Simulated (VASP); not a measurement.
# Zn3MoAs3 (Pm-3m) in VASP: single point with PBE

Aim: the single point of Zn3MoAs3 with PBE.

Everything below comes from runs of VASP 6.6.1. Logs are shortened: lines on timing, memory, paths and dates and some standing lists are left out, and cuts for length are marked.

## (1) The cell of the first run

It takes space group Pm-3m (No. 221, cubic). The conventional cell has a = 5.198 Å, b = 5.198 Å, c = 5.198 Å, α = 90.00°, β = 90.00°, γ = 90.00°. Within 3.4 Å of Zn (site symmetry 4/mmm) lie 2 Mo at 2.60 Å and 4 As at 2.60 Å. Within 3.4 Å of Mo (site symmetry m-3m) lie 6 Zn at 2.60 Å. As (site symmetry 4/mmm) has 4 Zn at 2.60 Å within 3.4 Å.

The cell was generated, and may not be a known phase.

## (2) Single point, PBE

INCAR

```
PREC = Accurate
ENCUT = 520
EDIFF = 1E-7
ISMEAR = 0
SIGMA = 0.1
LREAL = F
LASPH = T
NELM = 60
ALGO = Normal
ISIF = 2
LWAVE = F
LCHARG = F
GGA = PE
NBANDS = 42
```

KPOINTS

```
Automatic mesh
0
Gamma
  4 4 4
```

POSCAR

```
Zn3MoAs3
1.0
    5.1983125700      0.0000000000      0.0000000000
    0.0000000000      5.1983125700      0.0000000000
    0.0000000000      0.0000000000      5.1983125700
Zn Mo As
3 1 3
Direct
    0.0000000000      0.5000000000      0.5000000000
    0.5000000000      0.0000000000      0.5000000000
    0.5000000000      0.5000000000      0.0000000000
    0.5000000000      0.5000000000      0.5000000000
    0.5000000000      0.0000000000      0.0000000000
    0.0000000000      0.5000000000      0.0000000000
    0.0000000000      0.0000000000      0.5000000000
```

Potentials or basis: VASP PAW PBE potentials, release 64 (Zn, Mo_sv, As).

The run is started by

```
$ cat potpaw_PBE.64/Zn/POTCAR potpaw_PBE.64/Mo_sv/POTCAR potpaw_PBE.64/As/POTCAR > POTCAR
$ mpirun -np 1 vasp_std > vasp.out
```

OUTCAR:

```text
PREC = Accurate
   ENCUT = 520
   EDIFF = 1E-7
   ISMEAR = 0
   LREAL = F
   LASPH = T
   NELM = 60
   ISIF = 2
   GGA = PE

 ion  position               nearest neighbor table
   1  0.000  0.500  0.500-   4 2.60   6 2.60   7 2.60   6 2.60   7 2.60   4 2.60
   2  0.500  0.000  0.500-   4 2.60   5 2.60   7 2.60   5 2.60   4 2.60   7 2.60
   3  0.500  0.500  0.000-   4 2.60   5 2.60   6 2.60   4 2.60   5 2.60   6 2.60
   4  0.500  0.500  0.500-   1 2.60   2 2.60   3 2.60   3 2.60   2 2.60   1 2.60
   5  0.500  0.000  0.000-   2 2.60   3 2.60   2 2.60   3 2.60
   6  0.000  0.500  0.000-   1 2.60   3 2.60   1 2.60   3 2.60
   7  0.000  0.000  0.500-   1 2.60   2 2.60   1 2.60   2 2.60

  LATTYP: Found a simple cubic cell.
 ALAT       =     5.1983125700

  Lattice vectors:

 A1 = (   5.1983125700,   0.0000000000,   0.0000000000)
 A2 = (   0.0000000000,   5.1983125700,   0.0000000000)
 A3 = (   0.0000000000,   0.0000000000,   5.1983125700)

Analysis of symmetry for initial positions (statically):
=====================================================================
 Subroutine PRICEL returns:
 Original cell was already a primitive cell.

 Routine SETGRP: Setting up the symmetry group for a
 simple cubic supercell.

 Subroutine GETGRP returns: Found 48 space group operations
 (whereof 48 operations were pure point group operations)
 out of a pool of 48 trial point group operations.

The static configuration has the point symmetry O_h .

Analysis of symmetry for dynamics (positions and initial velocities):
=====================================================================
 Subroutine PRICEL returns:
 Original cell was already a primitive cell.

 Routine SETGRP: Setting up the symmetry group for a
 simple cubic supercell.

 Subroutine GETGRP returns: Found 48 space group operations
 (whereof 48 operations were pure point group operations)
 out of a pool of 48 trial point group operations.

The dynamic configuration has the point symmetry O_h .

 Subroutine INISYM returns: Found 48 space group operations
 (whereof 48 operations are pure point group operations),
 and found     1 'primitive' translations

----------------------------------------------------------------------------------------

                                     Primitive cell

  volume of cell :     140.4712

  direct lattice vectors                    reciprocal lattice vectors
     5.198312570  0.000000000  0.000000000     0.192370118  0.000000000  0.000000000
     0.000000000  5.198312570  0.000000000     0.000000000  0.192370118  0.000000000
     0.000000000  0.000000000  5.198312570     0.000000000  0.000000000  0.192370118

  length of vectors
     5.198312570  5.198312570  5.198312570     0.192370118  0.192370118  0.192370118

  position of ions in fractional coordinates (direct lattice)
     0.000000000  0.500000000  0.500000000
     0.500000000  0.000000000  0.500000000
     0.500000000  0.500000000  0.000000000
     0.500000000  0.500000000  0.500000000
     0.500000000  0.000000000  0.000000000
     0.000000000  0.500000000  0.000000000
     0.000000000  0.000000000  0.500000000

  ion indices of the primitive-cell ions
   primitive index   ion index
                 1           1
                 2           2
                 3           3
                 4           4
                 5           5
                 6           6
                 7           7

----------------------------------------------------------------------------------------

 KPOINTS: Automatic mesh

Automatic generation of k-mesh.
 Grid dimensions read from file:
 generate k-points for:    4    4    4

 Generating k-lattice:

  Cartesian coordinates                     Fractional coordinates (reciprocal lattice)
     0.048092529  0.000000000  0.000000000     0.250000000  0.000000000  0.000000000
     0.000000000  0.048092529  0.000000000     0.000000000  0.250000000  0.000000000
     0.000000000  0.000000000  0.048092529     0.000000000  0.000000000  0.250000000

  Length of vectors
     0.048092529  0.048092529  0.048092529

  Shift w.r.t. Gamma in fractional coordinates (k-lattice)
     0.000000000  0.000000000  0.000000000

 Subroutine IBZKPT returns following result:
 ===========================================

 Found     10 irreducible k-points:

 Following reciprocal coordinates:
            Coordinates               Weight
  0.000000  0.000000  0.000000      1.000000
  0.250000  0.000000  0.000000      6.000000
  0.500000  0.000000  0.000000      3.000000
  0.250000  0.250000  0.000000     12.000000
  0.500000  0.250000  0.000000     12.000000
  0.500000  0.500000  0.000000      3.000000
  0.250000  0.250000  0.250000      8.000000
  0.500000  0.250000  0.250000     12.000000
  0.500000  0.500000  0.250000      6.000000
  0.500000  0.500000  0.500000      1.000000
   k-points           NKPTS =     10   k-points in BZ     NKDIM =     10   number of bands    NBANDS=     42
   number of dos      NEDOS =    301   number of ions     NIONS =      7
   total plane-waves  NPLWV =  64000
   dimension x,y,z NGX =    40 NGY =   40 NGZ =   40
   dimension x,y,z NGXF=    80 NGYF=   80 NGZF=   80
   ions per type =               3   1   3
   NGX,Y,Z   is equivalent  to a cutoff of  12.79, 12.79, 12.79 a.u.
   NGXF,Y,Z  is equivalent  to a cutoff of  25.58, 25.58, 25.58 a.u.
 SYSTEM =  unknown system
   PREC   = accura    normal or accurate (medium, high low for compatibility)
   ISTART =      0    job   : 0-new  1-cont  2-samecut
   ICHARG =      2    charge: 1-file 2-atom 10-const
   ISPIN  =      1    spin polarized calculation?
   LNONCOLLINEAR =      F non collinear calculations
   LSORBIT =      F    spin-orbit coupling
   LASPH  =      T    aspherical Exc in radial PAW
   ENCUT  =  520.0 eV  38.22 Ry    6.18 a.u.   9.67  9.67  9.67*2*pi/ulx,y,z
   NELM   =     60;   NELMIN=  2; NELMDL= -5     # of ELM steps
   EDIFF  = 0.1E-06   stopping-criterion for ELM
   LREAL  =      F    real-space projection
   EDIFFG = 0.1E-05   stopping-criterion for IOM
   NSW    =      0    number of steps for IOM
   IBRION =     -1    ionic relax: 0-MD 1-quasi-New 2-CG
   NFREE  =      0    steps in history (QN), initial steepest desc. (CG)
   ISIF   =      2    stress and relaxation
   ISYM   =      2    0-nonsym 1-usesym 2-fastsym
   POTIM  = 0.5000    time-step for ionic-motion
   TEBEG  =    0.0;   TEEND  =   0.0 temperature during run
   PSTRESS=    0.0 pullay stress
   NELECT =      65.0000    total number of electrons
   NUPDOWN=      -1.0000    fix difference up-down
   EMIN   =  10.00;   EMAX   =-10.00  energy-range for DOS
   EFERMI =   0.00;   METHOD = LEGACY
   ISMEAR =     0;   SIGMA  =   0.10  broadening in eV -4-tet -1-fermi 0-gaus
   EFERMI_NEDOS =   21; number of points for ismear=-14 and -15
   IALGO  =     38    algorithm
   IMIX   =      4    mixing-type and parameters
     AMIX     =   0.40;   BMIX     =  1.00
     AMIX_MAG =   1.60;   BMIX_MAG =  1.00
  volume/ion in A,a.u.               =      20.07       135.42
  Fermi-wavevector in a.u.,A,eV,Ry     =   1.266243  2.392851 21.815175  1.603370
  Thomas-Fermi vector in A             =   2.399454
   LORBIT       =      0    0 simple, 1 ext, 2 COOP (PROOUT), +10 PAW based schemes
   GGA     = PE    functional components
   LHFCALC =     F    Hartree Fock is set to
   AEXX    =    0.0000 exact exchange contribution
   IVDW    =     0    specifies the selected vdW correction
   LEPSILON=     F    determine dielectric tensor
   LRPA    =     F    only Hartree local field effects (RPA)
 non-spin polarized calculation
 Gauss-broadening in eV      SIGMA  =   0.10
  energy-cutoff  :      520.00
  volume of cell :      140.47
 maximum number of plane-waves:      3840
 NGX is ok and might be reduce to    40

 number of electron      64.9999890 magnetization

 Free energy of the ion-electron system (eV)
  ---------------------------------------------------
  ext. energy  EPLUGINS =         0.00000000
  ---------------------------------------------------
  free energy    TOTEN  =       -22.55815481 eV

  energy without entropy =      -22.53189364  energy(sigma->0) =      -22.54502422

 E-fermi :   4.1050     XC(G=0): -10.4487

 val. band max:        4.1014723346   @ k =   0.2500   0.2500   0.0000
 cond. band min:       4.2053087584   @ k =   0.5000   0.2500   0.0000
 fundamental gap:      0.1038364238
 Fermi energy:         4.1049812138

 k-point     1 :       0.0000    0.0000    0.0000
  band No.  band energies     occupation
      1     -56.6343      2.00000
      2     -30.7531      2.00000
      3     -30.7531      2.00000
      4     -30.7531      2.00000
      5      -8.3237      2.00000
      6      -6.5284      2.00000
[... 34 lines left out ...]
     41       8.4097      0.00000
     42       8.4097      0.00000

 k-point     2 :       0.2500    0.0000    0.0000
  band No.  band energies     occupation
      1     -56.6342      2.00000
      2     -30.7552      2.00000
      3     -30.7531      2.00000
      4     -30.7531      2.00000
      5      -8.0824      2.00000
      6      -6.7764      2.00000
[... 34 lines left out ...]
     41       7.8200      0.00000
     42       9.1375      0.00000

 k-point     3 :       0.5000    0.0000    0.0000
  band No.  band energies     occupation
      1     -56.6342      2.00000
      2     -30.7572      2.00000
      3     -30.7532      2.00000
      4     -30.7532      2.00000
      5      -7.5826      2.00000
      6      -7.2960      2.00000
[... 267 lines left out ...]
      4     -30.7552      2.00000
      5      -6.8446      2.00000
      6      -6.8446      2.00000
[... 34 lines left out ...]
     41       9.0050      0.00000
     42       9.0050      0.00000

 k-point    10 :       0.5000    0.5000    0.5000
  band No.  band energies     occupation
      1     -56.6340      2.00000
      2     -30.7573      2.00000
      3     -30.7573      2.00000
      4     -30.7573      2.00000
      5      -6.6917      2.00000
      6      -6.6917      2.00000
[... 34 lines left out ...]
     41       9.4897      0.00000
     42       9.4897      0.00000

------------------------ aborting loop because EDIFF is reached ----------------------------------------

  FORCE on cell =-STRESS in cart. coord.  units (eV):
  Direction    XX          YY          ZZ          XY          YZ          ZX
  --------------------------------------------------------------------------------------
  -------------------------------------------------------------------------------------
  Total        0.4623759      0.4623759      0.4623759     -0.0000000      0.0000000      0.0000000
  in kB        5.2737391      5.2737391      5.2737391     -0.0000000      0.0000000      0.0000000
  external PRESSURE =       5.2737391 kB  Pullay stress =       0.0000000 kB

 VOLUME and BASIS-vectors are now :
 -----------------------------------------------------------------------------
  energy-cutoff  :      520.00
  volume of cell :      140.47
      direct lattice vectors                 reciprocal lattice vectors
     5.198312570  0.000000000  0.000000000     0.192370118  0.000000000  0.000000000
     0.000000000  5.198312570  0.000000000     0.000000000  0.192370118  0.000000000
     0.000000000  0.000000000  5.198312570     0.000000000  0.000000000  0.192370118

 POSITION                                       TOTAL-FORCE (eV/Angst)
 -----------------------------------------------------------------------------------
      0.00000      2.59916      2.59916         0.000000      0.000000      0.000000
      2.59916      0.00000      2.59916         0.000000      0.000000      0.000000
      2.59916      2.59916      0.00000         0.000000      0.000000      0.000000
      2.59916      2.59916      2.59916         0.000000      0.000000      0.000000
      2.59916      0.00000      0.00000         0.000000      0.000000      0.000000
      0.00000      2.59916      0.00000         0.000000      0.000000      0.000000
      0.00000      0.00000      2.59916         0.000000      0.000000      0.000000
 -----------------------------------------------------------------------------------
    total drift:                               -0.000000      0.000000     -0.000000

  FREE ENERGIE OF THE ION-ELECTRON SYSTEM (eV)
  ---------------------------------------------------
  free  energy   TOTEN  =       -22.5581548072 eV

  energy  without entropy=      -22.5318936406  energy(sigma->0) =      -22.54502422
```

It took 82 s on 1 thread of AMD EPYC 7R13 (Zen 3), shared host; peak memory 0.23 GiB.

What came out:

- Free energy: -22.5582 eV
- Pressure: 0.5 GPa
- Band gap on the k mesh: zero (an odd number of electrons rules out a gap without spin polarisation)

Caveat: an odd number of electrons without spin polarisation forces a metal; a magnetic or distorted state may lie lower.

The gap in the log of VASP goes by the Fermi energy; the results here count the filled bands.